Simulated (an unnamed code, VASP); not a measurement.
## Au: VASP beside the unnamed code

The input INCAR:

```
PREC = Accurate ; ENCUT = 500
EDIFF = 1E-6 ; ISMEAR = -1
SIGMA = 0.1 ; LREAL = False
LASPH = True ; NELM = 120
ALGO = Normal ; ISIF = 2
LWAVE = False ; LCHARG = False
GGA = RE ; NBANDS = 18
GGA_COMPAT = False
```

KPOINTS

```
Automatic mesh
0
Gamma
  13 13 12
```

The input POSCAR:

```
Au
1.0
   -3.1460248880      3.5812909287      1.4261634045
    3.5812909287     -3.1460248880      1.4261634045
    2.0619612334      2.0619612334     -0.6289728537
Au
2
Direct
    0.0075288316      0.9924711684      0.0000000000
    0.7424711684      0.2575288316      0.5000000000
```

Input for the unnamed code:

```yaml
crystal:
  lattice:
    - [-3.146024888, 3.5812909287, 1.4261634045]
    - [3.5812909287, -3.146024888, 1.4261634045]
    - [2.0619612334, 2.0619612334, -0.6289728537]
  atoms:
    - { symbol: Au, position: [0.0075288316, 0.9924711684, 0.0] }
    - { symbol: Au, position: [0.7424711684, 0.2575288316, 0.5] }
hamiltonian:
  xc: revpbe
  pseudopotentials:
    kind: paw
    paw:
      Au: "pseudopotentials/Au.paw"
basis:
  ecutwfc: 420
  fft_grid_basis: typed
kpoints:
  mp_grid: { grid: [13, 13, 12], shift: [0, 0, 0] }
magnetization:
  spin_polarized: false
scf:
  occupations: { method: fermi_dirac, width: 0.1 }
  lower_state_search: "off"
output:
  stress: true
  write_density: true
  write_potential: true
  elf: true
  volumetric_format: npy
```

Alike in both runs: task single point; functional revPBE; k mesh 13 × 13 × 12; occupations fermi-dirac, width 0.1 eV; no spin polarisation.

|  | VASP | unnamed code |
| --- | --- | --- |
| version | VASP 6.6.1 | unnamed code |
| potentials or method | VASP PAW PBE potentials, release 64 (Au) | plane waves (420 eV) with PAW, scalar-relativistic |
| plane-wave cutoff (eV) | 500 | 420 |
| valence electrons in the cell | 22 | 38 |

|  | VASP | unnamed code | unnamed code less VASP |
| --- | --- | --- | --- |
| pressure (GPa) | -7.2 | -7.1 | +0.09 |
| traceless stress, the component that is largest in VASP (GPa) | 0.77 | 0.76 | -0.008 |

VASP's potentials were made for PBE, not for revPBE. The functional is the same, so the differences come from potentials, cutoffs and numerics. VASP's potentials hold 22 valence electrons a cell and the unnamed code's 38, so a difference there can come from the potentials and not from the codes.

Neither program's run includes spin-orbit coupling.

Cost of the runs:

|  | VASP | unnamed code |
| --- | --- | --- |
| wall time | not given | 14 s |
| run on | 1 core | 2 threads |
| processor | virtual AMD Turin | Arm Neoverse V2 |
| launch command | `mpirun -np 1 vasp_std > vasp.out` | not recorded |

Each time is that of a single run on a shared host, so it is rough. A time includes anything else that the run computed. The unnamed code was a development build.
